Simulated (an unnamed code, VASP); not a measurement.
## Au: VASP beside the unnamed code

```xyz
1
Lattice="0.0000 1.8518 1.8518 1.8518 0.0000 1.8518 1.8518 1.8518 0.0000" Properties=species:S:1:pos:R:3 pbc="T T T"
Au    0.0000    0.0000    0.0000
```

Alike in both runs: task relaxation of cell and atoms; functional PBE; k mesh 10 × 10 × 10; occupations gaussian, width 0.1 eV; no spin polarisation.

|  | VASP | unnamed code |
| --- | --- | --- |
| version | VASP 6.6.1 | unnamed code |
| potentials or method | VASP PAW PBE potentials, release 64 (Au), cutoff 600 eV | scalar-relativistic, plane waves, PAW |
| valence electrons in the cell | 11 | 19 |

The unnamed code gave:

```
gap on the k mesh at the Fermi level, each at its own relaxed structure (eV) : none
relaxed volume (Å³/atom)                                                     : 18.00
relaxed cell length with the largest relative difference (Å)                 : 2.942
```

Problem. Which values does VASP return?

Solution. gap on the k mesh at the Fermi level, each at its own relaxed structure (eV): none; relaxed volume (Å³/atom): 17.97; relaxed cell length with the largest relative difference (Å): 2.940.

A gap of «none» marks a metal or a gap that the smearing closes. VASP's potentials hold 11 valence electrons a cell and the unnamed code's 19, so a difference there can come from the potentials and not from the codes.

Spin-orbit coupling is off throughout. Noted on VASP's run: the volume moved by over 15 %.

How long it took:

|  | VASP | unnamed code |
| --- | --- | --- |
| wall time | not given | 4.3 s |
| run on | 1 core | 1 thread |
| processor | AMD EPYC 9R45 (Zen 5) | virtual AMD Turin (Zen 5) |
| launch command | `mpirun -np 1 vasp_std > vasp.out` | `dft run input.yaml --threads 1 --pin off --max-ram 2560MiB --backend cpu --events-out ev --progress --plain --runs-dir out` |

Each run was timed once on a host shared with other jobs, which can slow it. The unnamed code's time covers its whole relaxation, of 8 steps. The unnamed code was a development build.
